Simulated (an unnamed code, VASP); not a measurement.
Te2Mo in VASP and in the unnamed code

```
Te Mo
1.0
     3.56126    0.00000    0.00000
    -1.78063    3.08414    0.00000
     0.00000    0.00000   17.52380
Te Mo
2 1
Cartesian
  0.0000 2.0561 15.7348
  0.0000 2.0561 1.7890
  0.0000 0.0000 0.0000
```

Alike in both runs: functional r2SCAN; k mesh 12 × 12 × 2; occupations gaussian, width 0.02 eV; no spin polarisation.

The unnamed code relaxed the structure, and its values are those at the end. VASP's run is a single point on that final structure, the one shown.

```csv
,VASP,unnamed code
version,VASP 6.6.1,unnamed code
potentials or method,"VASP PAW PBE potentials, release 64 (Te, Mo_sv)","scalar-relativistic, plane waves, PAW"
plane-wave cutoff (eV),520,500
valence electrons in the cell,26,46
```

The unnamed code gave:

```
gap on the k mesh at the Fermi level (eV) : 1.12
least direct gap on the mesh (eV)         : 1.12
rms of the force components (eV/Å)        : 0.000
```

Estimate VASP's values.

gap on the k mesh at the Fermi level (eV): 1.12; least direct gap on the mesh (eV): 1.12; rms of the force components (eV/Å): 0.013.

VASP's potentials were made for PBE, not for r2SCAN. VASP's potentials hold 26 valence electrons a cell and the unnamed code's 46, so a difference there can come from the potentials and not from the codes. The unnamed code's warnings: xc potential rough in thin density.

Spin-orbit coupling is off throughout.

Time and hardware:

|  | VASP | unnamed code |
| --- | --- | --- |
| wall time | not given | 75 s |
| run on | 1 core | 1 thread |
| processor | Intel Xeon Platinum 8488C (Sapphire Rapids) | Intel Xeon 6975P-C (Granite Rapids) |
| launch command | `mpirun -np 1 vasp_std > vasp.out` | `dft run input.yaml --threads 1 --pin off --max-ram 2560MiB --backend cpu --events-out ev --progress --plain --runs-dir out` |

Each run was timed once on a host shared with other jobs, which can slow it. The unnamed code's time covers its whole relaxation, of 4 steps. The unnamed code was a development build. These times show the scale of the cost.
